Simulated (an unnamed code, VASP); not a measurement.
## One calculation of SbAu3S3, two programs

INCAR

```
SYSTEM = SbAu3S3
ALGO = Normal ; EDIFF = 1E-6
ENCUT = 540 ; GGA = PE
GGA_COMPAT = .False. ; ISIF = 2
ISMEAR = 0 ; ISPIN = 2
LASPH = .True. ; LCHARG = .False.
LMAXMIX = 4 ; LORBIT = 11
LREAL = .False. ; LWAVE = .False.
MAGMOM = 0 0 0 0 1 1 1 ; NBANDS = 58
NELM = 200 ; PREC = Accurate
SIGMA = 0.1
```

KPOINTS

```
k-points
0
Gamma
  4 4 4
  0 0 0
```

Contents of POSCAR:

```
SbAu3S3
1.0
    5.5803199455      0.0000000000      0.0000000000
    0.0000000000      5.4254110740      0.0000000000
   -1.7119359526      0.0000000000      5.3125915286
Sb S Au
1 3 3
Direct
    0.8197741423      0.5000000000      0.0842250763
    0.3840351263      0.0000000000      0.1266546171
    0.9745294751      0.0000000000      0.5554542406
    0.7654965932      0.0000000000      0.1826433219
    0.4675740991      0.5000000000      0.6267807960
    0.3241215203      0.5000000000      0.1120345553
    0.9655785735      0.5000000000      0.6110978629
```

Input for the unnamed code:

```yaml
crystal:
  lattice:
    - [5.5803199455, 0.0, 0.0]
    - [0.0, 5.425411074, 0.0]
    - [-1.7119359526, 0.0, 5.3125915286]
  atoms:
    - { symbol: Sb, position: [0.8197741423, 0.5, 0.0842250763] }
    - { symbol: S, position: [0.3840351263, 0.0, 0.1266546171] }
    - { symbol: S, position: [0.9745294751, 0.0, 0.5554542406] }
    - { symbol: S, position: [0.7654965932, 0.0, 0.1826433219] }
    - { symbol: Au, position: [0.4675740991, 0.5, 0.626780796], spin: 1.0 }
    - { symbol: Au, position: [0.3241215203, 0.5, 0.1120345553], spin: 1.0 }
    - { symbol: Au, position: [0.9655785735, 0.5, 0.6110978629], spin: 1.0 }
basis:
  ecutwfc: 420
kpoints:
  mp_grid: { grid: [4, 4, 4] }
hamiltonian:
  xc: pbe
scf:
  occupations: { method: gaussian, width: 0.1 }
  lower_state_search: "off"
output:
  forces: true
  stress: true
  eigenvalues: true
  populations: true
magnetization:
  spin_polarized: true
```

Change from the starting cell: the structure that the rattled cell fell into.

Alike in both runs: task single point; functional PBE; k mesh 4 × 4 × 4; occupations gaussian, width 0.1 eV; collinear spin.

|  | VASP | unnamed code |
| --- | --- | --- |
| version | VASP 6.6.1 | unnamed code |
| potentials or method | VASP PAW PBE potentials, release 64 (Sb_d_GW, S, Au_sv_GW) | scalar-relativistic, plane waves, PAW |
| plane-wave cutoff (eV) | 540 | 420 |
| valence electrons in the cell | 90 | 90 |

The unnamed code gave:

| Quantity | Value |
| --- | --- |
| gap on the k mesh at the Fermi level (eV) | none |
| pressure (GPa) | 0.1 |
| traceless stress, the component that is largest in VASP (GPa) | 0.04 |
| rms of the force components (eV/Å) | 0.024 |
| net moment per atom (μB) | 0.00 |

Task: What did VASP give for the same quantities?

Result: gap on the k mesh at the Fermi level (eV): none; pressure (GPa): -0.2; traceless stress, the component that is largest in VASP (GPa): 0.17; rms of the force components (eV/Å): 0.055; net moment per atom (μB): 0.00.

Atom by atom the forces differ by 0.042 eV/Å (rms over components). A gap of «none» marks a metal or a gap that the smearing closes. The unnamed code's warnings: seeded moment not kept.

Neither program's run includes spin-orbit coupling.

How long it took:

|  | unnamed code | VASP |
| --- | --- | --- |
| wall time | 100 s | not given |
| run on | 1 thread | 1 core |
| processor | Arm Neoverse V1 | Intel Xeon 6975P-C (Granite Rapids) |
| launch command | `dft run input.yaml --threads 1 --pin off --max-ram 2560MiB --backend cpu --events-out ev --progress --plain --runs-dir out` | `mpirun -np 1 vasp_std > vasp.out` |

Each time is that of a single run on a host shared with other jobs, which can slow it. A run may also have computed things that aren't shown. The unnamed code was a development build. These times show the scale of the cost.
